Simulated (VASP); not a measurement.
# RbCl (Fm-3m) in VASP: notebook

The runs below take RbCl through single point, with LDA, r2SCAN.

Program: VASP 6.6.1. These are calculated values, not measurements. Logs are shortened: lines on timing, memory, paths and dates and some standing lists are left out, and cuts for length are marked.

## 1. The cell of the first run

Symmetry: Fm-3m, No. 225, cubic system. Conventional cell: a = 6.611 Å, b = 6.611 Å, c = 6.611 Å, α = 90.00°, β = 90.00°, γ = 90.00°. Rb (site symmetry m-3m) has 6 Cl at 3.31 Å within 4.3 Å. Cl (site symmetry m-3m) has 6 Rb at 3.31 Å within 4.3 Å.

## 2. Single point, LDA

INCAR

```
PREC     = Accurate       # precision mode
ENCUT    = 500            # plane-wave cutoff, eV
EDIFF    = 1E-6           # SCF threshold, eV
ISMEAR   = 0              # smearing method
SIGMA    = 0.01           # smearing width, eV
LREAL    = F              # projectors in reciprocal space
LASPH    = T              # aspherical terms in the spheres
NELM     = 120            # most SCF steps
ALGO     = Normal         # electronic algorithm
ISIF     = 2              # what is computed and relaxed
LWAVE    = F              # write WAVECAR
LCHARG   = F              # write CHGCAR
GGA      = CA             # functional
NBANDS   = 15             # bands
GGA_COMPAT= F
```

KPOINTS

```
Automatic mesh
0
Gamma
  4 4 4
```

POSCAR

```
RbCl
1.0
    0.0000000000      3.3057264139      3.3057264139
    3.3057264139      0.0000000000      3.3057264139
    3.3057264139      3.3057264139      0.0000000000
Rb Cl
1 1
Direct
    0.0000000000      0.0000000000      0.0000000000
    0.5000000000      0.5000000000      0.5000000000
```

Potentials or basis: VASP PAW LDA potentials, release 64 (Rb_sv, Cl).

Run with:

```console
$ cat potpaw_LDA.64/Rb_sv/POTCAR potpaw_LDA.64/Cl/POTCAR > POTCAR
$ mpirun -np 1 vasp_std > vasp.out
```

OUTCAR:

```text
PREC = Accurate
   ENCUT = 500
   EDIFF = 1E-6
   ISMEAR = 0
   LREAL = F
   LASPH = T
   NELM = 120
   ISIF = 2
   GGA = CA

 ion  position               nearest neighbor table
   1  0.000  0.000  0.000-   2 3.31   2 3.31   2 3.31   2 3.31   2 3.31   2 3.31
   2  0.500  0.500  0.500-   1 3.31   1 3.31   1 3.31   1 3.31   1 3.31   1 3.31

  LATTYP: Found a face centered cubic cell.
 ALAT       =     6.6114528278

  Lattice vectors:

 A1 = (   0.0000000000,   3.3057264139,   3.3057264139)
 A2 = (   3.3057264139,   0.0000000000,   3.3057264139)
 A3 = (   3.3057264139,   3.3057264139,   0.0000000000)

Analysis of symmetry for initial positions (statically):
=====================================================================
 Subroutine PRICEL returns:
 Original cell was already a primitive cell.

 Routine SETGRP: Setting up the symmetry group for a
 face centered cubic supercell.

 Subroutine GETGRP returns: Found 48 space group operations
 (whereof 48 operations were pure point group operations)
 out of a pool of 48 trial point group operations.

The static configuration has the point symmetry O_h .

Analysis of symmetry for dynamics (positions and initial velocities):
=====================================================================
 Subroutine PRICEL returns:
 Original cell was already a primitive cell.

 Routine SETGRP: Setting up the symmetry group for a
 face centered cubic supercell.

 Subroutine GETGRP returns: Found 48 space group operations
 (whereof 48 operations were pure point group operations)
 out of a pool of 48 trial point group operations.

The dynamic configuration has the point symmetry O_h .

 Subroutine INISYM returns: Found 48 space group operations
 (whereof 48 operations are pure point group operations),
 and found     1 'primitive' translations

----------------------------------------------------------------------------------------

                                     Primitive cell

  volume of cell :      72.2488

  direct lattice vectors                    reciprocal lattice vectors
     0.000000000  3.305726414  3.305726414    -0.151252686  0.151252686  0.151252686
     3.305726414  0.000000000  3.305726414     0.151252686 -0.151252686  0.151252686
     3.305726414  3.305726414  0.000000000     0.151252686  0.151252686 -0.151252686

  length of vectors
     4.675003128  4.675003128  4.675003128     0.261977337  0.261977337  0.261977337

  position of ions in fractional coordinates (direct lattice)
     0.000000000  0.000000000  0.000000000
     0.500000000  0.500000000  0.500000000

  ion indices of the primitive-cell ions
   primitive index   ion index
                 1           1
                 2           2

----------------------------------------------------------------------------------------

 KPOINTS: Automatic mesh

Automatic generation of k-mesh.
 Grid dimensions read from file:
 generate k-points for:    4    4    4

 Generating k-lattice:

  Cartesian coordinates                     Fractional coordinates (reciprocal lattice)
    -0.037813172  0.037813172  0.037813172     0.250000000  0.000000000  0.000000000
     0.037813172 -0.037813172  0.037813172     0.000000000  0.250000000  0.000000000
     0.037813172  0.037813172 -0.037813172     0.000000000  0.000000000  0.250000000

  Length of vectors
     0.065494334  0.065494334  0.065494334

  Shift w.r.t. Gamma in fractional coordinates (k-lattice)
     0.000000000  0.000000000  0.000000000

 Subroutine IBZKPT returns following result:
 ===========================================

 Found      8 irreducible k-points:

 Following reciprocal coordinates:
            Coordinates               Weight
  0.000000  0.000000  0.000000      1.000000
  0.250000  0.000000  0.000000      8.000000
  0.500000  0.000000  0.000000      4.000000
  0.250000  0.250000  0.000000      6.000000
  0.500000  0.250000  0.000000     24.000000
 -0.250000  0.250000  0.000000     12.000000
  0.500000  0.500000  0.000000      3.000000
 -0.250000  0.500000  0.250000      6.000000
   k-points           NKPTS =      8   k-points in BZ     NKDIM =      8   number of bands    NBANDS=     15
   number of dos      NEDOS =    301   number of ions     NIONS =      2
   total plane-waves  NPLWV =  46656
   dimension x,y,z NGX =    36 NGY =   36 NGZ =   36
   dimension x,y,z NGXF=    72 NGYF=   72 NGZF=   72
   ions per type =               1   1
   NGX,Y,Z   is equivalent  to a cutoff of  12.80, 12.80, 12.80 a.u.
   NGXF,Y,Z  is equivalent  to a cutoff of  25.60, 25.60, 25.60 a.u.
 SYSTEM =  unknown system
   PREC   = accura    normal or accurate (medium, high low for compatibility)
   ISTART =      0    job   : 0-new  1-cont  2-samecut
   ICHARG =      2    charge: 1-file 2-atom 10-const
   ISPIN  =      1    spin polarized calculation?
   LNONCOLLINEAR =      F non collinear calculations
   LSORBIT =      F    spin-orbit coupling
   LASPH  =      T    aspherical Exc in radial PAW
   ENCUT  =  500.0 eV  36.75 Ry    6.06 a.u.   8.52  8.52  8.52*2*pi/ulx,y,z
   NELM   =    120;   NELMIN=  2; NELMDL= -5     # of ELM steps
   EDIFF  = 0.1E-05   stopping-criterion for ELM
   LREAL  =      F    real-space projection
   EDIFFG = 0.1E-04   stopping-criterion for IOM
   NSW    =      0    number of steps for IOM
   IBRION =     -1    ionic relax: 0-MD 1-quasi-New 2-CG
   NFREE  =      0    steps in history (QN), initial steepest desc. (CG)
   ISIF   =      2    stress and relaxation
   ISYM   =      2    0-nonsym 1-usesym 2-fastsym
   POTIM  = 0.5000    time-step for ionic-motion
   TEBEG  =    0.0;   TEEND  =   0.0 temperature during run
   PSTRESS=    0.0 pullay stress
   NELECT =      16.0000    total number of electrons
   NUPDOWN=      -1.0000    fix difference up-down
   EMIN   =  10.00;   EMAX   =-10.00  energy-range for DOS
   EFERMI =   0.00;   METHOD = LEGACY
   ISMEAR =     0;   SIGMA  =   0.01  broadening in eV -4-tet -1-fermi 0-gaus
   EFERMI_NEDOS =   21; number of points for ismear=-14 and -15
   IALGO  =     38    algorithm
   IMIX   =      4    mixing-type and parameters
     AMIX     =   0.40;   BMIX     =  1.00
     AMIX_MAG =   1.60;   BMIX_MAG =  1.00
  volume/ion in A,a.u.               =      36.12       243.78
  Fermi-wavevector in a.u.,A,eV,Ry     =   0.990462  1.871702 13.347525  0.981015
  Thomas-Fermi vector in A             =   2.122134
   LORBIT       =      0    0 simple, 1 ext, 2 COOP (PROOUT), +10 PAW based schemes
   GGA     = CA    functional components
   LHFCALC =     F    Hartree Fock is set to
   AEXX    =    0.0000 exact exchange contribution
   IVDW    =     0    specifies the selected vdW correction
   LEPSILON=     F    determine dielectric tensor
   LRPA    =     F    only Hartree local field effects (RPA)
 non-spin polarized calculation
 Gauss-broadening in eV      SIGMA  =   0.01
  energy-cutoff  :      500.00
  volume of cell :       72.25
 maximum number of plane-waves:      1856
 NGX is ok and might be reduce to    36

 number of electron      16.0000001 magnetization

 Free energy of the ion-electron system (eV)
  ---------------------------------------------------
  ext. energy  EPLUGINS =         0.00000000
  ---------------------------------------------------
  free energy    TOTEN  =        -7.22401704 eV

  energy without entropy =       -7.22401704  energy(sigma->0) =       -7.22401704

 E-fermi :  -2.0948     XC(G=0):  -7.8473

 val. band max:       -2.1956935457   @ k =   0.0000   0.0000   0.0000
 cond. band min:       2.3199850712   @ k =   0.0000   0.0000   0.0000
 fundamental gap:      4.5156786169
 Fermi energy:        -2.0947826171

 k-point     1 :       0.0000    0.0000    0.0000
  band No.  band energies     occupation
      1     -26.0102      2.00000
      2     -14.0849      2.00000
      3     -10.1240      2.00000
      4     -10.1240      2.00000
      5     -10.1240      2.00000
      6      -2.1957      2.00000
      7      -2.1957      2.00000
      8      -2.1957      2.00000
      9       2.3200      0.00000
     10       5.5065      0.00000
     11       5.5065      0.00000
     12       5.5065      0.00000
     13       6.5391      0.00000
     14       6.5391      0.00000
     15       9.3487      0.00000

 k-point     2 :       0.2500    0.0000    0.0000
  band No.  band energies     occupation
      1     -26.0022      2.00000
      2     -14.1159      2.00000
      3     -10.1308      2.00000
      4     -10.1308      2.00000
      5     -10.1129      2.00000
      6      -2.7091      2.00000
      7      -2.3763      2.00000
      8      -2.3763      2.00000
      9       3.6004      0.00000
     10       5.2267      0.00000
     11       6.2651      0.00000
     12       6.2651      0.00000
     13       7.3985      0.00000
     14       7.3985      0.00000
     15      11.1303      0.00000

 k-point     3 :       0.5000    0.0000    0.0000
  band No.  band energies     occupation
      1     -25.9943      2.00000
      2     -14.1465      2.00000
      3     -10.1375      2.00000
      4     -10.1375      2.00000
      5     -10.1024      2.00000
      6      -3.1084      2.00000
      7      -2.5435      2.00000
      8      -2.5435      2.00000
      9       5.1013      0.00000
     10       5.3824      0.00000
     11       7.6669      0.00000
     12       7.6669      0.00000
     13       8.8248      0.00000
     14       8.8248      0.00000
     15       9.4476      0.00000
[... 55 lines left out ...]
 k-point     7 :       0.5000    0.5000    0.0000
  band No.  band energies     occupation
      1     -25.9898      2.00000
      2     -14.0338      2.00000
      3     -10.3902      2.00000
      4     -10.2279      2.00000
      5     -10.2279      2.00000
      6      -2.5406      2.00000
      7      -2.3045      2.00000
      8      -2.3045      2.00000
      9       3.6638      0.00000
     10       5.4493      0.00000
     11       7.0085      0.00000
     12       7.6765      0.00000
     13       7.9149      0.00000
     14       9.3302      0.00000
     15       9.3302      0.00000

 k-point     8 :      -0.2500    0.5000    0.2500
  band No.  band energies     occupation
      1     -25.9896      2.00000
      2     -14.0670      2.00000
      3     -10.3094      2.00000
      4     -10.3094      2.00000
      5     -10.1139      2.00000
      6      -2.6553      2.00000
      7      -2.4527      2.00000
      8      -2.4527      2.00000
      9       5.1094      0.00000
     10       5.1094      0.00000
     11       6.7520      0.00000
     12       6.8304      0.00000
     13       9.0738      0.00000
     14       9.3756      0.00000
     15       9.7706      0.00000

------------------------ aborting loop because EDIFF is reached ----------------------------------------

  FORCE on cell =-STRESS in cart. coord.  units (eV):
  Direction    XX          YY          ZZ          XY          YZ          ZX
  --------------------------------------------------------------------------------------
  -------------------------------------------------------------------------------------
  Total       -0.7998178     -0.7998178     -0.7998178      0.0000000      0.0000000     -0.0000000
  in kB      -17.7366234    -17.7366234    -17.7366234      0.0000000      0.0000000     -0.0000000
  external PRESSURE =     -17.7366234 kB  Pullay stress =       0.0000000 kB

 VOLUME and BASIS-vectors are now :
 -----------------------------------------------------------------------------
  energy-cutoff  :      500.00
  volume of cell :       72.25
      direct lattice vectors                 reciprocal lattice vectors
     0.000000000  3.305726414  3.305726414    -0.151252686  0.151252686  0.151252686
     3.305726414  0.000000000  3.305726414     0.151252686 -0.151252686  0.151252686
     3.305726414  3.305726414  0.000000000     0.151252686  0.151252686 -0.151252686

 POSITION                                       TOTAL-FORCE (eV/Angst)
 -----------------------------------------------------------------------------------
      0.00000      0.00000      0.00000        -0.000000     -0.000000     -0.000000
      3.30573      3.30573      3.30573         0.000000      0.000000      0.000000
 -----------------------------------------------------------------------------------
    total drift:                                0.000000      0.000000      0.000000

  FREE ENERGIE OF THE ION-ELECTRON SYSTEM (eV)
  ---------------------------------------------------
  free  energy   TOTEN  =        -7.2240170417 eV

  energy  without entropy=       -7.2240170417  energy(sigma->0) =       -7.22401704
```

Run time: 10 s. Hardware: 1 thread of Intel Xeon 8259CL, shared host; peak memory 0.16 GiB.

Results:

```
Free energy            : -7.2240 eV
Pressure               : -1.8 GPa
Band gap on the k mesh : 4.52 eV
```

As with any semilocal functional, this LDA gap is likely too small.

## 3. Single point, LDA

INCAR

```
SYSTEM = RbCl
ALGO = Normal ; EDIFF = 1E-6
ENCUT = 500 ; GGA_COMPAT = .FALSE.
ISIF = 2 ; ISMEAR = 0
LASPH = .TRUE. ; LCHARG = .TRUE.
LELF = .TRUE. ; LREAL = .FALSE.
LVHAR = .TRUE. ; LWAVE = .FALSE.
NBANDS = 15 ; NELM = 120
PREC = Accurate ; SIGMA = 0.01
```

KPOINTS

```
k-points
0
G
  6 6 6
  0 0 0
```

POSCAR is that of step 2.

Potentials or basis: VASP PAW LDA potentials, release 64 (Rb_sv, Cl).

Run with:

```console
$ cat potpaw_LDA.64/Rb_sv/POTCAR potpaw_LDA.64/Cl/POTCAR > POTCAR
$ mpirun -np 1 vasp_std > vasp.out
```

It took 21 s on 1 thread of Intel Xeon 8259CL, shared host; peak memory 0.17 GiB.

The run converged. Its results:

| Item | Value |
| --- | --- |
| Free energy | -7.2242 eV |
| Pressure | -1.8 GPa |
| Band gap on the k mesh | 4.52 eV |

Levels at points of the mesh, in eV from the valence-band top:
```
           k point  band 6  band 7  band 8  band 9  band 10  band 11
(0.00, 0.00, 0.00)    0.00    0.00    0.00    4.52     7.70     7.70
(0.50, 0.00, 0.00)   -0.91   -0.35   -0.35    7.30     7.58     9.86
(0.50, 0.50, 0.00)   -0.34   -0.11   -0.11    5.86     7.65     9.20
```

## 4. Single point, r2SCAN

POSCAR is that of step 3.

INCAR.step1

```
SYSTEM = RbCl
PREC = Accurate ; ENCUT = 550
ISMEAR = 0 ; SIGMA = 0.01
LREAL = .FALSE. ; LASPH = .TRUE.
NELM = 120 ; NBANDS = 15
GGA = PE ; ALGO = Normal
EDIFF = 1E-5 ; LWAVE = .TRUE.
LCHARG = .FALSE. ; GGA_COMPAT = .FALSE.
```

INCAR.step2

```
SYSTEM = RbCl
PREC = Accurate ; ENCUT = 550
EDIFF = 1E-6 ; ISMEAR = 0
SIGMA = 0.01 ; LREAL = .FALSE.
LASPH = .TRUE. ; NELM = 120
ALGO = Normal ; ISIF = 2
LWAVE = .FALSE. ; LCHARG = .TRUE.
METAGGA = R2SCAN ; LMIXTAU = .TRUE.
LELF = .TRUE. ; LVHAR = .TRUE.
NBANDS = 15 ; ISTART = 1
GGA_COMPAT = .FALSE.
```

KPOINTS

```
Automatic mesh
0
G
  4 4 4
  0 0 0
```

Potentials or basis: VASP PAW PBE potentials, release 64 (Rb_sv, Cl).

Run with:

```console
$ cat potpaw_PBE.64/Rb_sv/POTCAR potpaw_PBE.64/Cl/POTCAR > POTCAR
$ cp INCAR.step1 INCAR
$ mpirun -np 1 vasp_std > vasp.out
$ cp INCAR.step2 INCAR
$ mpirun -np 1 vasp_std > vasp.out
```

OUTCAR:

```text
SYSTEM = RbCl
   PREC = Accurate
   ENCUT = 550
   EDIFF = 1E-6
   ISMEAR = 0
   LREAL = .FALSE.
   LASPH = .TRUE.
   NELM = 120
   ISIF = 2
   METAGGA = R2SCAN
   ISTART = 1

 ion  position               nearest neighbor table
   1  0.000  0.000  0.000-   2 3.31   2 3.31   2 3.31   2 3.31   2 3.31   2 3.31
   2  0.500  0.500  0.500-   1 3.31   1 3.31   1 3.31   1 3.31   1 3.31   1 3.31

  LATTYP: Found a face centered cubic cell.
 ALAT       =     6.6114528278

  Lattice vectors:

[... 313 lines left out ...]

  FORCE on cell =-STRESS in cart. coord.  units (eV):
  Direction    XX          YY          ZZ          XY          YZ          ZX
  --------------------------------------------------------------------------------------
  -------------------------------------------------------------------------------------
  Total        0.0159057      0.0159057      0.0159057      0.0000000      0.0000000      0.0000000
  in kB        0.3527228      0.3527228      0.3527228      0.0000000      0.0000000      0.0000000
  external PRESSURE =       0.3527228 kB  Pullay stress =       0.0000000 kB

 VOLUME and BASIS-vectors are now :
 -----------------------------------------------------------------------------
  energy-cutoff  :      550.00
  volume of cell :       72.25
      direct lattice vectors                 reciprocal lattice vectors
     0.000000000  3.305726414  3.305726414    -0.151252686  0.151252686  0.151252686
     3.305726414  0.000000000  3.305726414     0.151252686 -0.151252686  0.151252686
     3.305726414  3.305726414  0.000000000     0.151252686  0.151252686 -0.151252686

 POSITION                                       TOTAL-FORCE (eV/Angst)
 -----------------------------------------------------------------------------------
      0.00000      0.00000      0.00000        -0.000000     -0.000000      0.000000
      3.30573      3.30573      3.30573         0.000000      0.000000     -0.000000
 -----------------------------------------------------------------------------------
    total drift:                                0.000000      0.000000      0.000000

  FREE ENERGIE OF THE ION-ELECTRON SYSTEM (eV)
  ---------------------------------------------------
  free  energy   TOTEN  =       -24.3855586110 eV

  energy  without entropy=      -24.3855586110  energy(sigma->0) =      -24.38555861
```

OUTCAR.step1:

```text
SYSTEM = RbCl
   PREC = Accurate
   ENCUT = 550
   ISMEAR = 0
   LREAL = .FALSE.
   LASPH = .TRUE.
[... 346 lines left out ...]
      0.00000      0.00000      0.00000         0.000000      0.000000      0.000000
      3.30573      3.30573      3.30573        -0.000000     -0.000000     -0.000000
 -----------------------------------------------------------------------------------
    total drift:                                0.000000      0.000000      0.000000

  FREE ENERGIE OF THE ION-ELECTRON SYSTEM (eV)
  ---------------------------------------------------
  free  energy   TOTEN  =        -6.6698883946 eV

  energy  without entropy=       -6.6698883946  energy(sigma->0) =       -6.66988839
```

OSZICAR.step1:

```text
N       E                     dE             d eps       ncg     rms          rms(c)
DAV:   1     0.909420488868E+02    0.90942E+02   -0.71260E+03   240   0.980E+02
DAV:   2    -0.381370570789E+00   -0.91323E+02   -0.83474E+02   341   0.178E+02
DAV:   3    -0.685134367111E+01   -0.64700E+01   -0.64393E+01   324   0.487E+01
DAV:   4    -0.703527049802E+01   -0.18393E+00   -0.18388E+00   345   0.765E+00
DAV:   5    -0.703673378328E+01   -0.14633E-02   -0.14631E-02   338   0.759E-01    0.312E+00
DAV:   6    -0.667676718768E+01    0.35997E+00   -0.51280E-01   303   0.345E+00    0.238E+00
DAV:   7    -0.665405644982E+01    0.22711E-01   -0.12352E-01   317   0.184E+00    0.143E+00
DAV:   8    -0.666812713670E+01   -0.14071E-01   -0.16517E-02   294   0.812E-01    0.175E-01
DAV:   9    -0.666923575066E+01   -0.11086E-02   -0.15138E-03   317   0.205E-01    0.104E-01
DAV:  10    -0.666986543535E+01   -0.62968E-03   -0.57113E-04   254   0.147E-01    0.173E-02
DAV:  11    -0.666988269135E+01   -0.17256E-04   -0.30469E-05   288   0.339E-02    0.120E-02
DAV:  12    -0.666988839464E+01   -0.57033E-05   -0.13897E-05   246   0.220E-02
   1 F= -.66698884E+01 E0= -.66698884E+01  d E =-.319490E-33
```

Wall time 47 s (1 thread of Intel Xeon 8259CL, shared host); peak memory 0.21 GiB.

What came out:

- Free energy: -24.3856 eV
- Pressure: 0.0 GPa
- Band gap on the k mesh: 5.56 eV

Caveat: the PAW data sets were made with another functional, which shifts forces and pressure a little. r2SCAN opens gaps a little over a GGA but as a rule still falls short of measured ones.

## 5. The runs side by side

| level | potentials or basis | k mesh | cutoff (eV) | gap on the mesh (eV) | pressure (GPa) |
| --- | --- | --- | --- | --- | --- |
| LDA | VASP PAW LDA potentials, release 64 (Rb_sv, Cl) | 4 × 4 × 4 | 500 | 4.52 | -1.8 |
| LDA | VASP PAW LDA potentials, release 64 (Rb_sv, Cl) | 6 × 6 × 6 | 500 | 4.52 | -1.8 |
| r2SCAN | VASP PAW PBE potentials, release 64 (Rb_sv, Cl) | 4 × 4 × 4 | 550 | 5.56 | 0.0 |

Alike in all rows: task single point; no spin polarisation; cell as given; smearing gaussian 0.01 eV.

Caveats: the PAW data sets were made with another functional, which shifts forces and pressure a little (at least some runs).

Absolute energies hang on the potentials; compare differences alone.
